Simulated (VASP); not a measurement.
# WS2 in VASP: further runs

WS2 is run at these levels: PBE; tasks: single point.

Program: VASP 6.6.1. These are calculated values, not measurements. Logs are shortened: lines on timing, memory, paths and dates and some standing lists are left out, and cuts for length are marked.

### 1 The cell of the first run

The cell holds a slab with vacuum, 3 atoms: a = 3.180 Å, b = 3.180 Å, c = 19.273 Å, α = 90.00°, β = 90.00°, γ = 120.00°.

### 2 Single point, PBE

INCAR

```
SYSTEM = WS2
  PREC = Accurate
  ENCUT = 400
  EDIFF = 1E-6
  ISMEAR = 0
  SIGMA = 0.01
  LREAL = .False.
  LASPH = .True.
  NELM = 120
  ALGO = Normal
  ISIF = 2
  LWAVE = .False.
  LCHARG = .False.
  LDIPOL = .True.
  IDIPOL = 3
  DIPOL = 0.5 0.5 0.500
  GGA = PE
  NBANDS = 20
  GGA_COMPAT = .False.
  NELMDL = -8
```

KPOINTS

```
regular mesh
0
Gamma
  6 6 1
  0 0 0
```

POSCAR

```
WS2
1.0
    3.1800000000      0.0000000000      0.0000000000
   -1.5900000000      2.7539607840      0.0000000000
    0.0000000000      0.0000000000     19.2726227360
S W
2 1
Direct
    0.3333333333      0.6666666667      0.4183395333
    0.3333333333      0.6666666667      0.5816604667
    0.6666666667      0.3333333333      0.5000000000
```

Potentials or basis: VASP PAW PBE potentials, release 64 (S, W_sv).

Started as:

```console
> cat potpaw_PBE.64/S/POTCAR potpaw_PBE.64/W_sv/POTCAR > POTCAR
> mpirun -np 1 vasp_std > vasp.out
```

OUTCAR:

```text
SYSTEM = WS2
   PREC = Accurate
   ENCUT = 400
   EDIFF = 1E-6
   ISMEAR = 0
   LREAL = .False.
   LASPH = .True.
   NELM = 120
   ISIF = 2
   GGA = PE
   NELMDL = -8

 ion  position               nearest neighbor table
   1  0.333  0.667  0.418-   3 2.42   3 2.42   3 2.42
   2  0.333  0.667  0.582-   3 2.42   3 2.42   3 2.42
   3  0.667  0.333  0.500-   1 2.42   2 2.42   1 2.42   2 2.42   1 2.42   2 2.42

  LATTYP: Found a hexagonal cell.
 ALAT       =     3.1800000000
 C/A-ratio  =     6.0605731874

  Lattice vectors:

 A1 = (   3.1800000000,   0.0000000000,   0.0000000000)
 A2 = (  -1.5900000000,   2.7539607840,   0.0000000000)
 A3 = (   0.0000000000,   0.0000000000,  19.2726227360)

Analysis of symmetry for initial positions (statically):
=====================================================================
 Subroutine PRICEL returns:
 Original cell was already a primitive cell.

 Routine SETGRP: Setting up the symmetry group for a
 hexagonal supercell.

 Subroutine GETGRP returns: Found 12 space group operations
 (whereof 12 operations were pure point group operations)
 out of a pool of 24 trial point group operations.

The static configuration has the point symmetry D_3h.

Analysis of symmetry for dynamics (positions and initial velocities):
=====================================================================
 Subroutine PRICEL returns:
 Original cell was already a primitive cell.

 Routine SETGRP: Setting up the symmetry group for a
 hexagonal supercell.

 Subroutine GETGRP returns: Found 12 space group operations
 (whereof 12 operations were pure point group operations)
 out of a pool of 24 trial point group operations.

The dynamic configuration has the point symmetry D_3h.

 Subroutine INISYM returns: Found 12 space group operations
 (whereof 12 operations are pure point group operations),
 and found     1 'primitive' translations

----------------------------------------------------------------------------------------

                                     Primitive cell

  volume of cell :     168.7818

  direct lattice vectors                    reciprocal lattice vectors
     3.180000000  0.000000000  0.000000000     0.314465409  0.181556688  0.000000000
    -1.590000000  2.753960784  0.000000000     0.000000000  0.363113377  0.000000000
     0.000000000  0.000000000 19.272622736     0.000000000  0.000000000  0.051887074

  length of vectors
     3.180000000  3.180000000 19.272622736     0.363113377  0.363113377  0.051887074

  position of ions in fractional coordinates (direct lattice)
     0.333333333  0.666666667  0.418339533
     0.333333333  0.666666667  0.581660467
     0.666666667  0.333333333  0.500000000

  ion indices of the primitive-cell ions
   primitive index   ion index
                 1           1
                 2           2
                 3           3

----------------------------------------------------------------------------------------

 KPOINTS: regular mesh

Automatic generation of k-mesh.
 Grid dimensions read from file:
 generate k-points for:    6    6    1

 Generating k-lattice:

  Cartesian coordinates                     Fractional coordinates (reciprocal lattice)
     0.052410901  0.030259448  0.000000000     0.166666667  0.000000000  0.000000000
     0.000000000  0.060518896  0.000000000     0.000000000  0.166666667  0.000000000
     0.000000000  0.000000000  0.051887074     0.000000000  0.000000000  1.000000000

  Length of vectors
     0.060518896  0.060518896  0.051887074

  Shift w.r.t. Gamma in fractional coordinates (k-lattice)
     0.000000000  0.000000000  0.000000000

 Subroutine IBZKPT returns following result:
 ===========================================

 Found      7 irreducible k-points:

 Following reciprocal coordinates:
            Coordinates               Weight
  0.000000  0.000000  0.000000      1.000000
  0.166667 -0.000000  0.000000      6.000000
  0.333333  0.000000  0.000000      6.000000
  0.500000  0.000000  0.000000      3.000000
  0.166667  0.166667  0.000000      6.000000
  0.333333  0.166667  0.000000     12.000000
  0.333333  0.333333  0.000000      2.000000
   k-points           NKPTS =      7   k-points in BZ     NKDIM =      7   number of bands    NBANDS=     20
   number of dos      NEDOS =    301   number of ions     NIONS =      3
   total plane-waves  NPLWV =  72576
   dimension x,y,z NGX =    24 NGY =   24 NGZ =  126
   dimension x,y,z NGXF=    48 NGYF=   48 NGZF=  252
   ions per type =               2   1
   NGX,Y,Z   is equivalent  to a cutoff of  12.55, 12.55, 10.87 a.u.
   NGXF,Y,Z  is equivalent  to a cutoff of  25.09, 25.09, 21.74 a.u.
 SYSTEM =  WS2
   PREC   = accura    normal or accurate (medium, high low for compatibility)
   ISTART =      0    job   : 0-new  1-cont  2-samecut
   ICHARG =      2    charge: 1-file 2-atom 10-const
   ISPIN  =      1    spin polarized calculation?
   LNONCOLLINEAR =      F non collinear calculations
   LSORBIT =      F    spin-orbit coupling
   LASPH  =      T    aspherical Exc in radial PAW
   ENCUT  =  400.0 eV  29.40 Ry    5.42 a.u.   5.19  5.19 31.43*2*pi/ulx,y,z
   NELM   =    120;   NELMIN=  2; NELMDL= -8     # of ELM steps
   EDIFF  = 0.1E-05   stopping-criterion for ELM
   LREAL  =      F    real-space projection
   EDIFFG = 0.1E-04   stopping-criterion for IOM
   NSW    =      0    number of steps for IOM
   IBRION =     -1    ionic relax: 0-MD 1-quasi-New 2-CG
   NFREE  =      0    steps in history (QN), initial steepest desc. (CG)
   ISIF   =      2    stress and relaxation
   ISYM   =      2    0-nonsym 1-usesym 2-fastsym
   POTIM  = 0.5000    time-step for ionic-motion
   TEBEG  =    0.0;   TEEND  =   0.0 temperature during run
   PSTRESS=    0.0 pullay stress
   NELECT =      26.0000    total number of electrons
   NUPDOWN=      -1.0000    fix difference up-down
   EMIN   =  10.00;   EMAX   =-10.00  energy-range for DOS
   EFERMI =   0.00;   METHOD = LEGACY
   ISMEAR =     0;   SIGMA  =   0.01  broadening in eV -4-tet -1-fermi 0-gaus
   EFERMI_NEDOS =   21; number of points for ismear=-14 and -15
   IALGO  =     38    algorithm
   IMIX   =      4    mixing-type and parameters
     AMIX     =   0.40;   BMIX     =  1.00
     AMIX_MAG =   1.60;   BMIX_MAG =  1.00
  volume/ion in A,a.u.               =      56.26       379.67
  Fermi-wavevector in a.u.,A,eV,Ry     =   0.877588  1.658401 10.478674  0.770161
  Thomas-Fermi vector in A             =   1.997557
   LORBIT       =      0    0 simple, 1 ext, 2 COOP (PROOUT), +10 PAW based schemes
   GGA     = PE    functional components
   LHFCALC =     F    Hartree Fock is set to
   AEXX    =    0.0000 exact exchange contribution
   IVDW    =     0    specifies the selected vdW correction
   LEPSILON=     F    determine dielectric tensor
   LRPA    =     F    only Hartree local field effects (RPA)
 non-spin polarized calculation
 Gauss-broadening in eV      SIGMA  =   0.01
  energy-cutoff  :      400.00
  volume of cell :      168.78
 maximum number of plane-waves:      3082
 NGX is ok and might be reduce to    24
   NGX = 11   NGY = 11   NGZ = 63

 dipolmoment           0.000000      0.000000      0.000000 electrons x Angstroem

 number of electron      25.9999997 magnetization

 dipolmoment           0.000000      0.000000     -0.000000 electrons x Angstroem

 Free energy of the ion-electron system (eV)
  ---------------------------------------------------
  ext. energy  EPLUGINS =         0.00000000
  ---------------------------------------------------
  free energy    TOTEN  =       -23.67038688 eV

  energy without entropy =      -23.67038688  energy(sigma->0) =      -23.67038688

 E-fermi :  -1.6049     XC(G=0):  -4.0105

 val. band max:       -1.7217589009   @ k =   0.3333   0.3333   0.0000
 cond. band min:       0.1212275818   @ k =   0.3333   0.3333   0.0000
 fundamental gap:      1.8429864827
 Fermi energy:        -1.6048604228

 k-point     1 :       0.0000    0.0000    0.0000
  band No.  band energies     occupation
      1     -75.7587      2.00000
      2     -39.9942      2.00000
      3     -39.8382      2.00000
      4     -39.8382      2.00000
      5     -16.4658      2.00000
      6     -14.8543      2.00000
[... 12 lines left out ...]
     19       3.6577      0.00000
     20       3.8543      0.00000

 k-point     2 :       0.1667   -0.0000    0.0000
  band No.  band energies     occupation
      1     -75.7545      2.00000
      2     -39.9790      2.00000
      3     -39.9230      2.00000
      4     -39.8580      2.00000
      5     -16.0259      2.00000
      6     -14.6905      2.00000
[... 12 lines left out ...]
     19       4.1954      0.00000
     20       4.8868      0.00000

 k-point     3 :       0.3333    0.0000    0.0000
  band No.  band energies     occupation
      1     -75.7461      2.00000
      2     -40.0889      2.00000
      3     -39.9483      2.00000
      4     -39.8974      2.00000
      5     -14.9939      2.00000
      6     -14.3163      2.00000
[... 12 lines left out ...]
     19       5.4773      0.00000
     20       5.5374      0.00000

 k-point     4 :       0.5000    0.0000    0.0000
  band No.  band energies     occupation
      1     -75.7419      2.00000
      2     -40.1701      2.00000
      3     -39.9330      2.00000
      4     -39.9169      2.00000
      5     -14.3432      2.00000
      6     -14.0970      2.00000
[... 12 lines left out ...]
     19       5.9256      0.00000
     20       6.1231      0.00000

 k-point     5 :       0.1667    0.1667    0.0000
  band No.  band energies     occupation
      1     -75.7482      2.00000
      2     -40.0323      2.00000
      3     -39.9560      2.00000
      4     -39.9036      2.00000
      5     -15.2801      2.00000
      6     -14.4134      2.00000
[... 12 lines left out ...]
     19       5.1915      0.00000
     20       5.9796      0.00000

 k-point     6 :       0.3333    0.1667    0.0000
  band No.  band energies     occupation
      1     -75.7419      2.00000
      2     -40.1287      2.00000
      3     -39.9599      2.00000
      4     -39.9330      2.00000
      5     -14.3669      2.00000
      6     -14.0790      2.00000
[... 12 lines left out ...]
     19       6.4634      0.00000
     20       6.7125      0.00000

 k-point     7 :       0.3333    0.3333    0.0000
  band No.  band energies     occupation
      1     -75.7397      2.00000
      2     -40.0864      2.00000
      3     -40.0540      2.00000
      4     -39.9253      2.00000
      5     -14.0270      2.00000
      6     -13.9309      2.00000
[... 12 lines left out ...]
     19       5.3723      0.00000
     20       7.5992      0.00000

------------------------ aborting loop because EDIFF is reached ----------------------------------------

 vacuum level on the upper side and lower side of the slab       (xc-potential included)        -0.203        -0.203

  FORCE on cell =-STRESS in cart. coord.  units (eV):
  Direction    XX          YY          ZZ          XY          YZ          ZX
  --------------------------------------------------------------------------------------
  -------------------------------------------------------------------------------------
  Total        0.2208308      0.2208308     -0.0036473      0.0000000      0.0000000     -0.0000000
  in kB        2.0962573      2.0962573     -0.0346222      0.0000000      0.0000000     -0.0000000
  external PRESSURE =       1.3859641 kB  Pullay stress =       0.0000000 kB

 VOLUME and BASIS-vectors are now :
 -----------------------------------------------------------------------------
  energy-cutoff  :      400.00
  volume of cell :      168.78
      direct lattice vectors                 reciprocal lattice vectors
     3.180000000  0.000000000  0.000000000     0.314465409  0.181556688  0.000000000
    -1.590000000  2.753960784  0.000000000     0.000000000  0.363113377  0.000000000
     0.000000000  0.000000000 19.272622736     0.000000000  0.000000000  0.051887074

 POSITION                                       TOTAL-FORCE (eV/Angst)
 -----------------------------------------------------------------------------------
     -0.00000      1.83597      8.06250         0.000000     -0.000000     -0.007936
     -0.00000      1.83597     11.21012         0.000000      0.000000      0.007936
      1.59000      0.91799      9.63631        -0.000000      0.000000      0.000000
 -----------------------------------------------------------------------------------
    total drift:                                0.000000     -0.000000      0.000000

  FREE ENERGIE OF THE ION-ELECTRON SYSTEM (eV)
  ---------------------------------------------------
  free  energy   TOTEN  =       -23.6703868760 eV

  energy  without entropy=      -23.6703868760  energy(sigma->0) =      -23.67038688

 vacuum level on the upper side and lower side of the slab         3.793         3.793
```

Run time: 22 s. Hardware: 1 thread of AMD EPYC 9R45 (Zen 5), shared host; peak memory 0.21 GiB.

Results:

| Item | Value |
| --- | --- |
| Free energy | -23.6704 eV |
| Largest force | 0.008 eV/Å |
| Band gap on the k mesh | 1.84 eV, direct |

Forces in eV/Å, atoms in the order of the input:
```
S    0.000  0.000 -0.008
S    0.000  0.000  0.008
W    0.000  0.000  0.000
```

Levels at points of the mesh, in eV from the valence-band top:
```
           k point  band 10  band 11  band 12  band 13  band 14  band 15  band 16  band 17
(0.00, 0.00, 0.00)    -2.14    -1.60    -1.60    -0.08     2.88     2.88     3.02     3.02
(0.50, 0.00, 0.00)    -3.39    -2.17    -1.26    -0.94     2.87     3.30     4.04     4.70
```

Caveat: spin-orbit coupling is left out, which moves the levels of the heavy elements.

### 3 Single point, PBE

INCAR

```
  PREC = Accurate
  ENCUT = 400
  EDIFF = 1E-6
  ISMEAR = 0
  SIGMA = 0.01
  LREAL = F
  LASPH = T
  NELM = 120
  ALGO = Normal
  ISIF = 2
  LWAVE = F
  LCHARG = T
  LDIPOL = T
  IDIPOL = 3
  DIPOL = 0.5 0.5 0.500
  GGA = PE
  LELF = T
  LVHAR = T
  LVACPOTAV = T
  NBANDS = 20
  GGA_COMPAT = F
  NELMDL = -8
```

KPOINTS

```
Automatic mesh
0
Gamma
  12 12 1
```

POSCAR is that of step 2.

Potentials or basis: VASP PAW PBE potentials, release 64 (S, W_sv).

Started as:

```console
> cat potpaw_PBE.64/S/POTCAR potpaw_PBE.64/W_sv/POTCAR > POTCAR
> mpirun -np 1 vasp_std > vasp.out
```

It took 52 s on 1 thread of AMD EPYC 9R45 (Zen 5), shared host; peak memory 0.23 GiB.

It converged, with:

- Free energy: -23.6730 eV
- Largest force: 0.004 eV/Å
- Band gap on the k mesh: 1.84 eV, direct

Forces in eV/Å, atoms in the order of the input:
```
S    0.000  0.000 -0.004
S    0.000  0.000  0.004
W    0.000  0.000  0.000
```

Levels at points of the mesh, in eV from the valence-band top:
```
           k point  band 11  band 12  band 13  band 14  band 15  band 16
(0.00, 0.00, 0.00)    -1.60    -1.60    -0.08     2.89     2.89     3.03
(0.50, 0.00, 0.00)    -2.16    -1.26    -0.94     2.87     3.30     4.04
```

Caveat: spin-orbit coupling is left out, which moves the levels of the heavy elements.

### 4 Single point, PBE

This run uses another cell than the first one, of 87.72 Å³/atom, 1.559 times its volume.

INCAR

```
SYSTEM = WS2
PREC = Accurate ; ENCUT = 400
EDIFF = 1E-6 ; ISMEAR = 0
SIGMA = 0.05 ; LREAL = .False.
LASPH = .True. ; NELM = 120
ALGO = Normal ; ISIF = 2
LWAVE = .False. ; LCHARG = .False.
LDIPOL = .True. ; IDIPOL = 3
DIPOL = 0.5 0.5 0.437 ; GGA = PE
NBANDS = 20 ; GGA_COMPAT = .False.
NELMDL = -8
```

KPOINTS

```
Automatic mesh
0
Gamma
  12 12 1
  0 0 0
```

POSCAR

```
WS2
1.0
    3.1800000000      0.0000000000      0.0000000000
   -1.5900000000      2.7539607840      0.0000000000
    0.0000000000      0.0000000000     30.0499999975
S W
2 1
Direct
    0.3333333333      0.6666666667      0.3843989562
    0.3333333333      0.6666666667      0.4891451371
    0.6666666667      0.3333333333      0.4367720466
```

Started as:

```console
> cat potpaw_PBE.64/S/POTCAR potpaw_PBE.64/W_sv/POTCAR > POTCAR
> mpirun -np 1 vasp_std > vasp.out
```

Run time: 87 s. Hardware: 1 thread of AMD EPYC 9R45 (Zen 5), shared host; peak memory 0.31 GiB.

Results (log left out):

* Free energy: -23.6724 eV
* Largest force: 0.004 eV/Å
* Band gap on the k mesh: 1.84 eV, direct

Forces on the atoms (eV/Å):
```
S    0.000  0.000 -0.004
S    0.000  0.000  0.004
W    0.000  0.000  0.000
```

Levels at points of the mesh, in eV from the valence-band top:
| k point | band 9 | band 10 | band 11 | band 12 | band 13 | band 14 | band 15 | band 16 | band 17 | band 18 |
| --- | --- | --- | --- | --- | --- | --- | --- | --- | --- | --- |
| (0.00, 0.00, 0.00) | -2.82 | -2.14 | -1.60 | -1.60 | -0.08 | 2.89 | 2.89 | 3.03 | 3.03 | 4.97 |
| (0.50, 0.00, 0.00) | -4.42 | -3.39 | -2.16 | -1.26 | -0.94 | 2.87 | 3.30 | 4.04 | 4.70 | 5.11 |

Caveat: spin-orbit coupling is left out, which moves the levels of the heavy elements.

### 5 Single point, PBE

INCAR

```
SYSTEM = WS2
ALGO = Normal
DIPOL = 0.5 0.5 0.500
EDIFF = 1E-6
ENCUT = 400
GGA = PE
GGA_COMPAT = .False.
IDIPOL = 3
ISIF = 2
ISMEAR = 0
LASPH = .True.
LCHARG = .True.
LDIPOL = .True.
LELF = .True.
LREAL = .False.
LVACPOTAV = .True.
LVHAR = .True.
LWAVE = .False.
NBANDS = 20
NELM = 120
NELMDL = -8
PREC = Accurate
SIGMA = 0.01
```

KPOINTS

```
k-points
0
Gamma
  18 18 1
  0 0 0
```

POSCAR

```
WS2
1.0
    3.1800000000      0.0000000000      0.0000000000
   -1.5900000000      2.7539607840      0.0000000000
    0.0000000000      0.0000000000     19.2726227360
S W
2 1
Direct
    0.3333333333      0.6666666667      0.4183395333
    0.3333333333      0.6666666667      0.5816604667
    0.6666666667      0.3333333333      0.5000000000
```

Started as:

```console
> cat potpaw_PBE.64/S/POTCAR potpaw_PBE.64/W_sv/POTCAR > POTCAR
> mpirun -np 1 vasp_std > vasp.out
```

It took 98 s on 1 thread of AMD EPYC 9R45 (Zen 5), shared host; peak memory 0.25 GiB.

Results (log left out):

| Property | Result |
| --- | --- |
| Free energy | -23.6730 eV |
| Largest force | 0.004 eV/Å |
| Band gap on the k mesh | 1.84 eV, direct |

Forces in eV/Å, atoms in the order of the input:
```
S    0.000  0.000 -0.004
S    0.000  0.000  0.004
W    0.000  0.000  0.000
```

Levels at points of the mesh, in eV from the valence-band top:
```csv
k point,band 9,band 10,band 11,band 12,band 13,band 14,band 15,band 16,band 17,band 18
"(0.00, 0.00, 0.00)",-2.82,-2.14,-1.60,-1.60,-0.08,2.89,2.89,3.03,3.03,4.96
"(0.50, 0.00, 0.00)",-4.42,-3.39,-2.16,-1.26,-0.94,2.87,3.30,4.04,4.70,5.11
```

Caveat: spin-orbit coupling is left out, which moves the levels of the heavy elements.

### 6 Overview

| cell | k mesh | smearing | gap on the mesh (eV) |
| --- | --- | --- | --- |
| a = 3.180, b = 3.180, c = 19.273 Å, angles 90.0, 90.0, 120.0°, 3 atoms | 6 × 6 × 1 | gaussian 0.01 eV | 1.84 |
| a = 3.180, b = 3.180, c = 19.273 Å, angles 90.0, 90.0, 120.0°, 3 atoms | 12 × 12 × 1 | gaussian 0.01 eV | 1.84 |
| a = 3.180, b = 3.180, c = 30.050 Å, angles 90.0, 90.0, 120.0°, 3 atoms | 12 × 12 × 1 | gaussian 0.05 eV | 1.84 |
| a = 3.180, b = 3.180, c = 19.273 Å, angles 90.0, 90.0, 120.0°, 3 atoms | 18 × 18 × 1 | gaussian 0.01 eV | 1.84 |

Alike in all rows: task single point; level PBE; potentials or basis VASP PAW PBE potentials, release 64 (S, W_sv); no spin polarisation; cutoff (eV) 400.

On the cell as given the gap runs from 1.84 eV (PBE) to 1.84 eV (PBE); the meshes differ, which moves gaps too.

Caveats: spin-orbit coupling is left out, which moves the levels of the heavy elements.

Total energies depend on the potentials used, so only differences within one code and one set of settings carry meaning.
